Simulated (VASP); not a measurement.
Input of a VASP 6.6.1 run:

INCAR

```
SYSTEM = AlNi
PREC = Accurate ; ENCUT = 520
EDIFF = 1E-7 ; ISMEAR = -1
SIGMA = 0.05 ; LREAL = .FALSE.
LASPH = .TRUE. ; NELM = 150
ALGO = Fast ; ISIF = 2
LWAVE = .FALSE. ; LCHARG = .FALSE.
ISPIN = 2 ; MAGMOM = 1 0
LORBIT = 11 ; LMAXMIX = 4
GGA = PE ; NBANDS = 18
```

The input KPOINTS:

```
Automatic mesh
0
G
  11 11 7
  0 0 0
```

The input POSCAR:

```
AlNi
1.0
    2.3458038479     -1.4220336112      0.0000000000
    2.3458038479      1.4220336112      0.0000000000
   -1.3830548326      0.0000000000      3.9569521865
Ni Al
1 1
Direct
    0.5000000000      0.5000000000      0.5000000000
    0.0000000000      0.0000000000      0.0000000000
```

Potentials or basis: VASP PAW PBE potentials, release 64 (Ni, Al).

Command:

```console
$ cat potpaw_PBE.64/Ni/POTCAR potpaw_PBE.64/Al/POTCAR > POTCAR
$ mpirun -np 1 vasp_std > vasp.out
```

Q: Predict the pressure.

A: -5.9 GPa.

Q: Predict the net moment.

A: 0.00 μB per cell.

Stress tensor (GPa, compression positive):
```
-4.63  0.00 -0.71
 0.00 -6.29  0.00
-0.71  0.00 -6.78
```

Caveat: the cell stands under tension; the moments typed at the start vanished in this run.

The PBE single point behind this (2 atoms in its input) took 86 s of wall time on one MPI rank of Intel Xeon 6975P-C (Granite Rapids). The host was shared with other jobs, which can slow a run.
